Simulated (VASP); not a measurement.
# WSe2 in VASP: single point with PBE+D3(BJ)

Aim: the single point of WSe2 with PBE+D3(BJ).

Program: VASP 6.6.1. These are calculated values, not measurements. Logs are shortened: lines on timing, memory, paths and dates and some standing lists are left out, and cuts for length are marked.

### 1 The cell of the first run

The cell holds a sheet with vacuum, 6 atoms: a = 3.282 Å, b = 3.282 Å, c = 43.460 Å, α = 90.00°, β = 90.00°, γ = 120.00°.

### 2 Single point, PBE+D3(BJ)

INCAR reads:

```
ALGO = Normal ; DIPOL = 0.5 0.5 0.320
EDIFF = 1E-7 ; ENCUT = 520
GGA = PE ; IDIPOL = 3
ISIF = 2 ; ISMEAR = 0
IVDW = 12 ; LASPH = T
LCHARG = F ; LDIPOL = T
LREAL = F ; LWAVE = F
NBANDS = 35 ; NELM = 100
PREC = Accurate ; SIGMA = 0.02
```

KPOINTS reads:

```
k-points
0
Gamma
  9 9 1
```

POSCAR reads:

```
WSe2
1.0
    3.2820000000      0.0000000000      0.0000000000
   -1.6410000000      2.8422953752      0.0000000000
    0.0000000000      0.0000000000     43.4599999996
Se W
4 2
Direct
    0.6666666667      0.3333333333      0.2077112612
    0.6666666667      0.3333333333      0.2852475576
    0.3333333333      0.6666666667      0.3551113932
    0.3333333333      0.6666666667      0.4326476896
    0.3333333333      0.6666666667      0.2464869584
    0.6666666667      0.3333333333      0.3938719924
```

Potentials or basis: VASP PAW PBE potentials, release 64 (Se, W_sv).

Started as:

```console
$ cat potpaw_PBE.64/Se/POTCAR potpaw_PBE.64/W_sv/POTCAR > POTCAR
$ mpirun -np 1 vasp_std > vasp.out
```

OUTCAR:

```text
EDIFF = 1E-7
   ENCUT = 520
   GGA = PE
   ISIF = 2
   ISMEAR = 0
   IVDW = 12
   LASPH = T
   LREAL = F
   NELM = 100
   PREC = Accurate
 IVDW          = 12

 ion  position               nearest neighbor table
   1  0.667  0.333  0.208-   5 2.54   5 2.54   5 2.54
   2  0.667  0.333  0.285-   5 2.54   5 2.54   5 2.54
   3  0.333  0.667  0.355-   6 2.54   6 2.54   6 2.54
   4  0.333  0.667  0.433-   6 2.54   6 2.54   6 2.54
   5  0.333  0.667  0.246-   2 2.54   2 2.54   2 2.54   1 2.54   1 2.54   1 2.54
   6  0.667  0.333  0.394-   3 2.54   3 2.54   3 2.54   4 2.54   4 2.54   4 2.54

  LATTYP: Found a hexagonal cell.
 ALAT       =     3.2820000000
 C/A-ratio  =    13.2419256550

  Lattice vectors:

 A1 = (   3.2820000000,   0.0000000000,   0.0000000000)
 A2 = (  -1.6410000000,   2.8422953752,   0.0000000000)
 A3 = (   0.0000000000,   0.0000000000,  43.4599999996)

Analysis of symmetry for initial positions (statically):
=====================================================================
 Subroutine PRICEL returns:
 Original cell was already a primitive cell.

 Routine SETGRP: Setting up the symmetry group for a
 hexagonal supercell.

 Subroutine GETGRP returns: Found 12 space group operations
 (whereof  6 operations were pure point group operations)
 out of a pool of 24 trial point group operations.

The static configuration has the point symmetry C_3v.
 The point group associated with its full space group is D_3d.

Analysis of symmetry for dynamics (positions and initial velocities):
=====================================================================
 Subroutine PRICEL returns:
 Original cell was already a primitive cell.

 Routine SETGRP: Setting up the symmetry group for a
 hexagonal supercell.

 Subroutine GETGRP returns: Found 12 space group operations
 (whereof  6 operations were pure point group operations)
 out of a pool of 24 trial point group operations.

The dynamic configuration has the point symmetry C_3v.
 The point group associated with its full space group is D_3d.

 Subroutine INISYM returns: Found 12 space group operations
 (whereof  6 operations are pure point group operations),
 and found     1 'primitive' translations

----------------------------------------------------------------------------------------

                                     Primitive cell

  volume of cell :     405.4128

  direct lattice vectors                    reciprocal lattice vectors
     3.282000000  0.000000000  0.000000000     0.304692261  0.175914159  0.000000000
    -1.641000000  2.842295375  0.000000000     0.000000000  0.351828318  0.000000000
     0.000000000  0.000000000 43.460000000     0.000000000  0.000000000  0.023009664

  length of vectors
     3.282000000  3.282000000 43.460000000     0.351828318  0.351828318  0.023009664

  position of ions in fractional coordinates (direct lattice)
     0.666666667  0.333333333  0.207711261
     0.666666667  0.333333333  0.285247558
     0.333333333  0.666666667  0.355111393
     0.333333333  0.666666667  0.432647690
     0.333333333  0.666666667  0.246486958
     0.666666667  0.333333333  0.393871992

  ion indices of the primitive-cell ions
   primitive index   ion index
                 1           1
                 2           2
                 3           3
                 4           4
                 5           5
                 6           6

----------------------------------------------------------------------------------------

 KPOINTS: k-points

Automatic generation of k-mesh.
 Grid dimensions read from file:
 generate k-points for:    9    9    1

 Generating k-lattice:

  Cartesian coordinates                     Fractional coordinates (reciprocal lattice)
     0.033854696  0.019546018  0.000000000     0.111111111 -0.000000000  0.000000000
     0.000000000  0.039092035  0.000000000     0.000000000  0.111111111  0.000000000
     0.000000000  0.000000000  0.023009664     0.000000000  0.000000000  1.000000000

  Length of vectors
     0.039092035  0.039092035  0.023009664

  Shift w.r.t. Gamma in fractional coordinates (k-lattice)
     0.000000000  0.000000000  0.000000000

 Subroutine IBZKPT returns following result:
 ===========================================

 Found     12 irreducible k-points:

 Following reciprocal coordinates:
            Coordinates               Weight
  0.000000  0.000000  0.000000      1.000000
  0.111111  0.000000  0.000000      6.000000
  0.222222  0.000000  0.000000      6.000000
  0.333333  0.000000  0.000000      6.000000
  0.444444  0.000000  0.000000      6.000000
  0.111111  0.111111  0.000000      6.000000
  0.222222  0.111111  0.000000     12.000000
  0.333333  0.111111  0.000000     12.000000
  0.444444  0.111111  0.000000      6.000000
  0.222222  0.222222  0.000000      6.000000
  0.333333  0.222222  0.000000     12.000000
  0.333333  0.333333  0.000000      2.000000
   k-points           NKPTS =     12   k-points in BZ     NKDIM =     12   number of bands    NBANDS=     35
   number of dos      NEDOS =    301   number of ions     NIONS =      6
   total plane-waves  NPLWV = 186624
   dimension x,y,z NGX =    24 NGY =   24 NGZ =  324
   dimension x,y,z NGXF=    48 NGYF=   48 NGZF=  648
   ions per type =               4   2
   NGX,Y,Z   is equivalent  to a cutoff of  12.16, 12.16, 12.39 a.u.
   NGXF,Y,Z  is equivalent  to a cutoff of  24.31, 24.31, 24.79 a.u.
 SYSTEM =  unknown system
   PREC   = accura    normal or accurate (medium, high low for compatibility)
   ISTART =      0    job   : 0-new  1-cont  2-samecut
   ICHARG =      2    charge: 1-file 2-atom 10-const
   ISPIN  =      1    spin polarized calculation?
   LNONCOLLINEAR =      F non collinear calculations
   LSORBIT =      F    spin-orbit coupling
   LASPH  =      T    aspherical Exc in radial PAW
   ENCUT  =  520.0 eV  38.22 Ry    6.18 a.u.   6.10  6.10 80.81*2*pi/ulx,y,z
   NELM   =    100;   NELMIN=  2; NELMDL= -5     # of ELM steps
   EDIFF  = 0.1E-06   stopping-criterion for ELM
   LREAL  =      F    real-space projection
   EDIFFG = 0.1E-05   stopping-criterion for IOM
   NSW    =      0    number of steps for IOM
   IBRION =     -1    ionic relax: 0-MD 1-quasi-New 2-CG
   NFREE  =      0    steps in history (QN), initial steepest desc. (CG)
   ISIF   =      2    stress and relaxation
   ISYM   =      2    0-nonsym 1-usesym 2-fastsym
   POTIM  = 0.5000    time-step for ionic-motion
   TEBEG  =    0.0;   TEEND  =   0.0 temperature during run
   PSTRESS=    0.0 pullay stress
   NELECT =      52.0000    total number of electrons
   NUPDOWN=      -1.0000    fix difference up-down
   EMIN   =  10.00;   EMAX   =-10.00  energy-range for DOS
   EFERMI =   0.00;   METHOD = LEGACY
   ISMEAR =     0;   SIGMA  =   0.02  broadening in eV -4-tet -1-fermi 0-gaus
   EFERMI_NEDOS =   21; number of points for ismear=-14 and -15
   IALGO  =     38    algorithm
   IMIX   =      4    mixing-type and parameters
     AMIX     =   0.40;   BMIX     =  1.00
     AMIX_MAG =   1.60;   BMIX_MAG =  1.00
  volume/ion in A,a.u.               =      67.57       455.98
  Fermi-wavevector in a.u.,A,eV,Ry     =   0.825613  1.560183  9.274243  0.681638
  Thomas-Fermi vector in A             =   1.937503
   LORBIT       =      0    0 simple, 1 ext, 2 COOP (PROOUT), +10 PAW based schemes
   GGA     = PE    functional components
   LHFCALC =     F    Hartree Fock is set to
   AEXX    =    0.0000 exact exchange contribution
   IVDW    =    12    specifies the selected vdW correction
   LEPSILON=     F    determine dielectric tensor
   LRPA    =     F    only Hartree local field effects (RPA)
 non-spin polarized calculation
 Gauss-broadening in eV      SIGMA  =   0.02
  energy-cutoff  :      520.00
  volume of cell :      405.41
 maximum number of plane-waves:     11034
   NGX = 13   NGY = 13   NGZ =161

 dipolmoment           0.000000      0.000000      0.000007 electrons x Angstroem

 number of electron      51.9999993 magnetization

 dipolmoment           0.000000      0.000000     -0.000001 electrons x Angstroem

 Free energy of the ion-electron system (eV)
  ---------------------------------------------------
  ext. energy  EPLUGINS =         0.00000000
  ---------------------------------------------------
  free energy    TOTEN  =       -43.15565732 eV

  energy without entropy =      -43.15565732  energy(sigma->0) =      -43.15565732

 E-fermi :  -1.3809     XC(G=0):  -3.4706

 val. band max:       -1.6140706024   @ k =   0.0000   0.0000   0.0000
 cond. band min:      -0.2417645884   @ k =   0.2222   0.1111   0.0000
 fundamental gap:      1.3723060141
 Fermi energy:        -1.3809341550

 k-point     1 :       0.0000    0.0000    0.0000
  band No.  band energies     occupation
      1     -75.7847      2.00000
      2     -75.7847      2.00000
      3     -40.0328      2.00000
      4     -40.0328      2.00000
      5     -39.8969      2.00000
      6     -39.8969      2.00000
[... 27 lines left out ...]
     34       1.4544      0.00000
     35       2.6414      0.00000

 k-point     2 :       0.1111    0.0000    0.0000
  band No.  band energies     occupation
      1     -75.7835      2.00000
      2     -75.7835      2.00000
      3     -40.0275      2.00000
      4     -40.0275      2.00000
      5     -39.9250      2.00000
      6     -39.9250      2.00000
[... 27 lines left out ...]
     34       1.5810      0.00000
     35       3.0676      0.00000
[... 340 lines left out ...]
     34       3.0620      0.00000
     35       3.8130      0.00000

 k-point    12 :       0.3333    0.3333    0.0000
  band No.  band energies     occupation
      1     -75.7728      2.00000
      2     -75.7728      2.00000
      3     -40.0734      2.00000
      4     -40.0734      2.00000
      5     -40.0498      2.00000
      6     -40.0497      2.00000
[... 27 lines left out ...]
     34       3.1262      0.00000
     35       4.2891      0.00000

------------------------ aborting loop because EDIFF is reached ----------------------------------------

 vacuum level on the upper side and lower side of the slab       (xc-potential included)        -0.068        -0.069

 Edisp (eV)   -2.41971

 E8    (eV) :    -1.1142

  FORCE on cell =-STRESS in cart. coord.  units (eV):
  Direction    XX          YY          ZZ          XY          YZ          ZX
  --------------------------------------------------------------------------------------
  -------------------------------------------------------------------------------------
  Total       0.21943     0.21943     0.28934    -0.00000     0.00000    -0.00000
  in kB       0.86717     0.86717     1.14346    -0.00000     0.00000    -0.00000
  external pressure =        0.96 kB  Pullay stress =        0.00 kB

 VOLUME and BASIS-vectors are now :
 -----------------------------------------------------------------------------
  energy-cutoff  :      520.00
  volume of cell :      405.41
      direct lattice vectors                 reciprocal lattice vectors
     3.282000000  0.000000000  0.000000000     0.304692261  0.175914159  0.000000000
    -1.641000000  2.842295375  0.000000000     0.000000000  0.351828318  0.000000000
     0.000000000  0.000000000 43.460000000     0.000000000  0.000000000  0.023009664

 POSITION                                       TOTAL-FORCE (eV/Angst)
 -----------------------------------------------------------------------------------
      1.64100      0.94743      9.02713         0.000000      0.000000     -0.046776
      1.64100      0.94743     12.39686        -0.000000      0.000000      0.047125
     -0.00000      1.89486     15.43314        -0.000000      0.000000     -0.047125
     -0.00000      1.89486     18.80287        -0.000000     -0.000000      0.046776
     -0.00000      1.89486     10.71232        -0.000000     -0.000000     -0.000753
      1.64100      0.94743     17.11768         0.000000      0.000000      0.000753
 -----------------------------------------------------------------------------------
    total drift:                               -0.000000      0.000000     -0.000046

  FREE ENERGIE OF THE ION-ELECTRON SYSTEM (eV)
  ---------------------------------------------------
  free  energy   TOTEN  =       -45.5753631382 eV

  energy  without entropy=      -45.5753631382  energy(sigma->0) =      -45.57536314

 vacuum level on the upper side and lower side of the slab         3.255         3.254
```

It took 3.1 min on 1 thread of Intel Xeon Platinum 8488C (Sapphire Rapids), shared host; peak memory 0.52 GiB.

Results:

| Quantity | Value |
| --- | --- |
| Free energy | -45.5754 eV |
| Largest force | 0.047 eV/Å |
| Band gap on the k mesh | 1.37 eV (least direct gap 1.62 eV) |
| Dispersion energy per atom | -0.403 eV |

Forces on the atoms (eV/Å):
```
Se   0.000  0.000 -0.047
Se   0.000  0.000  0.047
Se   0.000  0.000 -0.047
Se   0.000  0.000  0.047
W    0.000  0.000 -0.001
W    0.000  0.000  0.001
```

Caveat: spin-orbit coupling is left out, which moves the levels of the heavy elements.
